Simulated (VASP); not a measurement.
# MoS2 (R3m) in VASP: single point with PBE

Aim: the single point of MoS2 with PBE.

Program: VASP 6.6.1. These are calculated values, not measurements. Logs are shortened: lines on timing, memory, paths and dates and some standing lists are left out, and cuts for length are marked.

## 1. The cell of the first run

Symmetry: R3m, No. 160, trigonal system. The conventional cell has a = 3.175 Å, b = 3.175 Å, c = 18.582 Å, α = 90.00°, β = 90.00°, γ = 120.00°. Within 3.2 Å of Mo (site symmetry 3m) lie 6 S at 2.40 Å and 6 Mo at 3.18 Å. S (site symmetry 3m) has 3 Mo at 2.40 Å and 7 S at 3.11 to 3.18 Å within 3.2 Å. Within 3.2 Å of S (site symmetry 3m) lie 3 Mo at 2.40 Å and 7 S at 3.11 to 3.18 Å.

## 2. Single point, PBE

Input file INCAR:

```
SYSTEM = MoS2
ALGO = Normal ; EDIFF = 1E-6
ENCUT = 500 ; GGA = PE
GGA_COMPAT = .False. ; ISIF = 2
ISMEAR = 0 ; LASPH = .True.
LCHARG = .True. ; LELF = .True.
LREAL = .False. ; LVHAR = .True.
LWAVE = .False. ; NBANDS = 20
NELM = 120 ; PREC = Accurate
SIGMA = 0.01
```

Input file KPOINTS:

```
k-points
0
Gamma
  10 10 10
  0 0 0
```

Input file POSCAR:

```
MoS2
1.0
    1.5875903903      0.9165957392      6.1939349367
   -1.5875903903      0.9165957392      6.1939349367
    0.0000000000     -1.8331914784      6.1939349367
Mo S
1 2
Direct
    0.9997635219      0.9997635219      0.9997635219
    0.4167796977      0.4167796977      0.4167796977
    0.2494577803      0.2494577803      0.2494577803
```

Potentials or basis: VASP PAW PBE potentials, release 64 (Mo_sv, S).

On the command line:

```bash
cat potpaw_PBE.64/Mo_sv/POTCAR potpaw_PBE.64/S/POTCAR > POTCAR
mpirun -np 1 vasp_std > vasp.out
```

OUTCAR:

```text
SYSTEM = MoS2
   EDIFF = 1E-6
   ENCUT = 500
   GGA = PE
   ISIF = 2
   ISMEAR = 0
   LASPH = .True.
   LREAL = .False.
   NELM = 120
   PREC = Accurate

 ion  position               nearest neighbor table
   1  1.000  1.000  1.000-   3 2.40   3 2.40   3 2.40   2 2.40   2 2.40   2 2.40
   2  0.417  0.417  0.417-   1 2.40   1 2.40   1 2.40
   3  0.249  0.249  0.249-   1 2.40   1 2.40   1 2.40

  LATTYP: Found a trigonal (rhomboedric) cell.
 ALAT       =     6.4595217313
 COS(alpha) =     0.8791890801

  Lattice vectors:

 A1 = (   1.5875903903,   0.9165957392,   6.1939349367)
 A2 = (  -1.5875903903,   0.9165957392,   6.1939349367)
 A3 = (   0.0000000000,  -1.8331914784,   6.1939349367)

Analysis of symmetry for initial positions (statically):
=====================================================================
 Subroutine PRICEL returns:
 Original cell was already a primitive cell.

 Routine SETGRP: Setting up the symmetry group for a
 trigonal (rhombohedral) supercell.

 Subroutine GETGRP returns: Found  6 space group operations
 (whereof  6 operations were pure point group operations)
 out of a pool of 12 trial point group operations.

The static configuration has the point symmetry C_3v.

Analysis of symmetry for dynamics (positions and initial velocities):
=====================================================================
 Subroutine PRICEL returns:
 Original cell was already a primitive cell.

 Routine SETGRP: Setting up the symmetry group for a
 trigonal (rhombohedral) supercell.

 Subroutine GETGRP returns: Found  6 space group operations
 (whereof  6 operations were pure point group operations)
 out of a pool of 12 trial point group operations.

The dynamic configuration has the point symmetry C_3v.

 Subroutine INISYM returns: Found  6 space group operations
 (whereof  6 operations are pure point group operations),
 and found     1 'primitive' translations

----------------------------------------------------------------------------------------

                                     Primitive cell

  volume of cell :      54.0797

  direct lattice vectors                    reciprocal lattice vectors
     1.587590390  0.916595739  6.193934937     0.314942697  0.181832251  0.053816086
    -1.587590390  0.916595739  6.193934937    -0.314942697  0.181832251  0.053816086
     0.000000000 -1.833191478  6.193934937     0.000000000 -0.363664502  0.053816086

  length of vectors
     6.459521731  6.459521731  6.459521731     0.367624865  0.367624865  0.367624865

  position of ions in fractional coordinates (direct lattice)
     0.999763522  0.999763522  0.999763522
     0.416779698  0.416779698  0.416779698
     0.249457780  0.249457780  0.249457780

  ion indices of the primitive-cell ions
   primitive index   ion index
                 1           1
                 2           2
                 3           3

----------------------------------------------------------------------------------------

 KPOINTS: k-points

Automatic generation of k-mesh.
 Grid dimensions read from file:
 generate k-points for:   10   10   10

 Generating k-lattice:

  Cartesian coordinates                     Fractional coordinates (reciprocal lattice)
     0.031494270  0.018183225  0.005381609     0.100000000  0.000000000  0.000000000
    -0.031494270  0.018183225  0.005381609     0.000000000  0.100000000  0.000000000
     0.000000000 -0.036366450  0.005381609     0.000000000  0.000000000  0.100000000

  Length of vectors
     0.036762486  0.036762486  0.036762486

  Shift w.r.t. Gamma in fractional coordinates (k-lattice)
     0.000000000  0.000000000  0.000000000

 Subroutine IBZKPT returns following result:
 ===========================================

 Found    116 irreducible k-points:

 Following reciprocal coordinates:
            Coordinates               Weight
  0.000000  0.000000  0.000000      1.000000
  0.100000 -0.000000  0.000000      6.000000
  0.200000 -0.000000  0.000000      6.000000
  0.300000  0.000000 -0.000000      6.000000
  0.400000 -0.000000  0.000000      6.000000
  0.500000 -0.000000  0.000000      3.000000
[... 16 lines left out ...]
  0.300000  0.300000 -0.000000      6.000000
  0.400000  0.300000  0.000000     12.000000
 [... further k-points ...]
   k-points           NKPTS =    116   k-points in BZ     NKDIM =    116   number of bands    NBANDS=     20
   number of dos      NEDOS =    301   number of ions     NIONS =      3
   total plane-waves  NPLWV = 110592
   dimension x,y,z NGX =    48 NGY =   48 NGZ =   48
   dimension x,y,z NGXF=    96 NGYF=   96 NGZF=   96
   ions per type =               1   2
   NGX,Y,Z   is equivalent  to a cutoff of  12.35, 12.35, 12.35 a.u.
   NGXF,Y,Z  is equivalent  to a cutoff of  24.71, 24.71, 24.71 a.u.
 SYSTEM =  MoS2
   PREC   = accura    normal or accurate (medium, high low for compatibility)
   ISTART =      0    job   : 0-new  1-cont  2-samecut
   ICHARG =      2    charge: 1-file 2-atom 10-const
   ISPIN  =      1    spin polarized calculation?
   LNONCOLLINEAR =      F non collinear calculations
   LSORBIT =      F    spin-orbit coupling
   LASPH  =      T    aspherical Exc in radial PAW
   ENCUT  =  500.0 eV  36.75 Ry    6.06 a.u.  11.78 11.78 11.78*2*pi/ulx,y,z
   NELM   =    120;   NELMIN=  2; NELMDL= -5     # of ELM steps
   EDIFF  = 0.1E-05   stopping-criterion for ELM
   LREAL  =      F    real-space projection
   EDIFFG = 0.1E-04   stopping-criterion for IOM
   NSW    =      0    number of steps for IOM
   IBRION =     -1    ionic relax: 0-MD 1-quasi-New 2-CG
   NFREE  =      0    steps in history (QN), initial steepest desc. (CG)
   ISIF   =      2    stress and relaxation
   ISYM   =      2    0-nonsym 1-usesym 2-fastsym
   POTIM  = 0.5000    time-step for ionic-motion
   TEBEG  =    0.0;   TEEND  =   0.0 temperature during run
   PSTRESS=    0.0 pullay stress
   NELECT =      26.0000    total number of electrons
   NUPDOWN=      -1.0000    fix difference up-down
   EMIN   =  10.00;   EMAX   =-10.00  energy-range for DOS
   EFERMI =   0.00;   METHOD = LEGACY
   ISMEAR =     0;   SIGMA  =   0.01  broadening in eV -4-tet -1-fermi 0-gaus
   EFERMI_NEDOS =   21; number of points for ismear=-14 and -15
   IALGO  =     38    algorithm
   IMIX   =      4    mixing-type and parameters
     AMIX     =   0.40;   BMIX     =  1.00
     AMIX_MAG =   1.60;   BMIX_MAG =  1.00
  volume/ion in A,a.u.               =      18.03       121.65
  Fermi-wavevector in a.u.,A,eV,Ry     =   1.282492  2.423558 22.378657  1.644785
  Thomas-Fermi vector in A             =   2.414800
   LORBIT       =      0    0 simple, 1 ext, 2 COOP (PROOUT), +10 PAW based schemes
   GGA     = PE    functional components
   LHFCALC =     F    Hartree Fock is set to
   AEXX    =    0.0000 exact exchange contribution
   IVDW    =     0    specifies the selected vdW correction
   LEPSILON=     F    determine dielectric tensor
   LRPA    =     F    only Hartree local field effects (RPA)
 non-spin polarized calculation
 Gauss-broadening in eV      SIGMA  =   0.01
  energy-cutoff  :      500.00
  volume of cell :       54.08
 maximum number of plane-waves:      1388
   NGX = 23   NGY = 23   NGZ = 23

 number of electron      25.9999998 magnetization

 Free energy of the ion-electron system (eV)
  ---------------------------------------------------
  ext. energy  EPLUGINS =         0.00000000
  ---------------------------------------------------
  free energy    TOTEN  =       -21.81328452 eV

  energy without entropy =      -21.81328452  energy(sigma->0) =      -21.81328452

 E-fermi :   7.6320     XC(G=0): -10.7471

 val. band max:        7.3995099928   @ k =   0.5000   0.5000   0.5000
 cond. band min:       8.3861093718   @ k =  -0.2000   0.2000   0.0000
 fundamental gap:      0.9865993791
 Fermi energy:         7.6320440840

 k-point     1 :       0.0000    0.0000    0.0000
  band No.  band energies     occupation
      1     -54.1375      2.00000
      2     -28.2869      2.00000
      3     -28.0741      2.00000
      4     -28.0741      2.00000
      5      -7.5587      2.00000
      6      -5.9107      2.00000
[... 12 lines left out ...]
     19      15.5271      0.00000
     20      15.8818      0.00000

 k-point     2 :       0.1000   -0.0000    0.0000
  band No.  band energies     occupation
      1     -54.1338      2.00000
      2     -28.2795      2.00000
      3     -28.1116      2.00000
      4     -28.0826      2.00000
      5      -7.4071      2.00000
      6      -5.8626      2.00000
[... 12 lines left out ...]
     19      15.9321      0.00000
     20      16.1770      0.00000

 k-point     3 :       0.2000   -0.0000    0.0000
  band No.  band energies     occupation
      1     -54.1242      2.00000
      2     -28.2603      2.00000
      3     -28.2086      2.00000
      4     -28.1048      2.00000
      5      -6.9851      2.00000
      6      -5.7286      2.00000
[... 12 lines left out ...]
     19      16.0642      0.00000
     20      16.4839      0.00000

 k-point     4 :       0.3000    0.0000   -0.0000
  band No.  band energies     occupation
      1     -54.1122      2.00000
      2     -28.3265      2.00000
      3     -28.2364      2.00000
      4     -28.1321      2.00000
      5      -6.3962      2.00000
      6      -5.5446      2.00000
[... 12 lines left out ...]
     19      15.1655      0.00000
     20      15.5971      0.00000

 k-point     5 :       0.4000   -0.0000    0.0000
  band No.  band energies     occupation
      1     -54.1024      2.00000
      2     -28.4204      2.00000
      3     -28.2170      2.00000
      4     -28.1541      2.00000
      5      -5.8352      2.00000
      6      -5.3791      2.00000
[... 12 lines left out ...]
     19      14.4173      0.00000
     20      14.8980      0.00000
[... 353 lines left out ...]
      6      -5.2804      2.00000
[... 12 lines left out ...]
     19      15.4709      0.00000
     20      16.3959      0.00000

 k-point    22 :      -0.2000    0.2000    0.0000
  band No.  band energies     occupation
      1     -54.1066      2.00000
      2     -28.3465      2.00000
      3     -28.2253      2.00000
      4     -28.1799      2.00000
      5      -6.1096      2.00000
      6      -5.4251      2.00000
[... 12 lines left out ...]
     19      15.5676      0.00000
     20      16.3897      0.00000

 k-point    23 :       0.3000    0.3000   -0.0000
  band No.  band energies     occupation
      1     -54.1122      2.00000
      2     -28.3265      2.00000
      3     -28.2364      2.00000
      4     -28.1321      2.00000
      5      -6.3505      2.00000
      6      -5.6086      2.00000
[... 12 lines left out ...]
     19      15.2998      0.00000
     20      15.9421      0.00000

 k-point    24 :       0.4000    0.3000    0.0000
  band No.  band energies     occupation
      1     -54.1054      2.00000
      2     -28.3759      2.00000
      3     -28.2230      2.00000
      4     -28.1636      2.00000
      5      -5.9720      2.00000
      6      -5.4941      2.00000
[... 12 lines left out ...]
     19      15.0501      0.00000
     20      15.9637      0.00000

 [... further k-points ...]

------------------------ aborting loop because EDIFF is reached ----------------------------------------

  FORCE on cell =-STRESS in cart. coord.  units (eV):
  Direction    XX          YY          ZZ          XY          YZ          ZX
  --------------------------------------------------------------------------------------
  -------------------------------------------------------------------------------------
  Total        0.6159816      0.6159816      1.0622315      0.0000000      0.0000000      0.0000000
  in kB       18.2492122     18.2492122     31.4699160      0.0000000      0.0000000      0.0000000
  external PRESSURE =      22.6561135 kB  Pullay stress =       0.0000000 kB

 VOLUME and BASIS-vectors are now :
 -----------------------------------------------------------------------------
  energy-cutoff  :      500.00
  volume of cell :       54.08
      direct lattice vectors                 reciprocal lattice vectors
     1.587590390  0.916595739  6.193934937     0.314942697  0.181832251  0.053816086
    -1.587590390  0.916595739  6.193934937    -0.314942697  0.181832251  0.053816086
     0.000000000 -1.833191478  6.193934937     0.000000000 -0.363664502  0.053816086

 POSITION                                       TOTAL-FORCE (eV/Angst)
 -----------------------------------------------------------------------------------
      0.00000      0.00000     18.57741         0.000000     -0.000000      0.001372
      0.00000      0.00000      7.74452         0.000000      0.000000      0.096076
      0.00000      0.00000      4.63538         0.000000      0.000000     -0.097448
 -----------------------------------------------------------------------------------
    total drift:                               -0.000000     -0.000000     -0.000148

  FREE ENERGIE OF THE ION-ELECTRON SYSTEM (eV)
  ---------------------------------------------------
  free  energy   TOTEN  =       -21.8132845197 eV

  energy  without entropy=      -21.8132845197  energy(sigma->0) =      -21.81328452
```

It took 5 min on 1 thread of Intel Xeon 8481C, shared host; peak memory 0.37 GiB.

Results:

```
Free energy            : -21.8133 eV
Pressure               : 2.3 GPa
Largest force          : 0.097 eV/Å
Band gap on the k mesh : 0.99 eV (least direct gap 1.93 eV)
```

Forces in eV/Å, atoms in the order of the input:
```
Mo   0.000  0.000  0.001
S    0.000  0.000  0.096
S    0.000  0.000 -0.097
```

Stress tensor (GPa, compression positive):
```
1.82 0.00 0.00
0.00 1.82 0.00
0.00 0.00 3.15
```

A k mesh can miss the band edges.
